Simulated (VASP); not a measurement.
## NbP: single point with PBE

The system is NbP.

```
Nb P
1.0
    -1.66750    1.66750    5.68950
     1.66750   -1.66750    5.68950
     1.66750    1.66750   -5.68950
Nb P
2 2
Direct
  0.75007 0.75007 0.00000
  0.50007 0.00007 0.50000
  0.33256 0.33256 0.00000
  0.08256 0.58256 0.50000
```

```
Program                : VASP 6.6.1
Task                   : single point
Functional             : PBE
Potentials or basis    : VASP PAW PBE potentials, release 64 (Nb_sv, P)
Cutoff                 : 520 eV
k mesh                 : 18 × 18 × 18
Occupations            : gaussian, width 0.1 eV
Spin                   : no spin polarisation
Dipole correction      : no
Further INCAR settings : ALGO = Normal; EDIFF = 1e-07; NBANDS = 26
```

The pressure is 1.8 GPa. The band gap on the k mesh is zero (bands 18 and 19 overlap by 0.12 eV).

Stress tensor (GPa, compression positive):
```
1.88 0.00 0.00
0.00 1.88 0.00
0.00 0.00 1.67
```

Levels at points of the mesh, in eV from the Fermi level:
```csv
k point,band 16,band 17,band 18,band 19,band 20,band 21
"(0.00, 0.00, 0.00)",-1.73,-1.37,-1.37,0.82,1.62,2.72
"(0.50, 0.00, 0.00)",-1.87,-1.53,-0.10,0.06,1.33,2.51
"(0.50, 0.50, 0.00)",-2.86,-0.44,-0.44,3.02,3.02,3.13
"(0.50, 0.50, 0.50)",-2.72,-0.53,-0.53,1.20,1.20,2.36
```

Run time: 28 min on 1 thread of Intel(R) Xeon(R) Platinum 8488C (Sapphire Rapids), on a shared host, peak memory 0.82 GiB.
